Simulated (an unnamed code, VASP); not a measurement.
# One calculation of Rh, two programs

```
CELL_PARAMETERS angstrom
2.72471 0.00000 0.00000
-1.36236 2.35967 0.00000
0.00000 0.00000 4.38469
ATOMIC_POSITIONS crystal
Rh 0.00000 0.00000 0.00000
Rh 0.33333 0.66667 0.50000
```

Alike in both runs: task single point; functional PBE; k mesh 30 × 30 × 20; occupations gaussian, width 0.1 eV; no spin polarisation.

|  | VASP | unnamed code |
| --- | --- | --- |
| version | VASP 6.6.1 | unnamed code |
| potentials or method | VASP PAW PBE potentials, release 64 (Rh_pv) | scalar-relativistic, plane waves, PAW |
| plane-wave cutoff (eV) | 520 | 420 |
| valence electrons in the cell | 30 | 34 |

VASP gave:

```
gap on the k mesh at the Fermi level (eV)                     : none
pressure (GPa)                                                : 0.1
traceless stress, the component that is largest in VASP (GPa) : 0.38
```

Problem. Which values does the unnamed code return?

Solution. gap on the k mesh at the Fermi level (eV): none; pressure (GPa): 0.0; traceless stress, the component that is largest in VASP (GPa): 0.37.

A gap of «none» marks a metal or a gap that the smearing closes. VASP's potentials hold 30 valence electrons a cell and the unnamed code's 34, so a difference there can come from the potentials and not from the codes.

How long it took:

- unnamed code: 61 s of wall time on 1 thread of an Intel Xeon at 2.5 GHz (Skylake/Cascade Lake), started by `dft run input.yaml --threads 1 --pin off --max-ram 2560MiB --backend cpu --events-out ev --progress --plain --runs-dir out`.

Each time is that of a single run on a host shared with other jobs, which can slow it. A run may also have computed things that aren't shown. The unnamed code was a development build. These times show the scale of the cost.
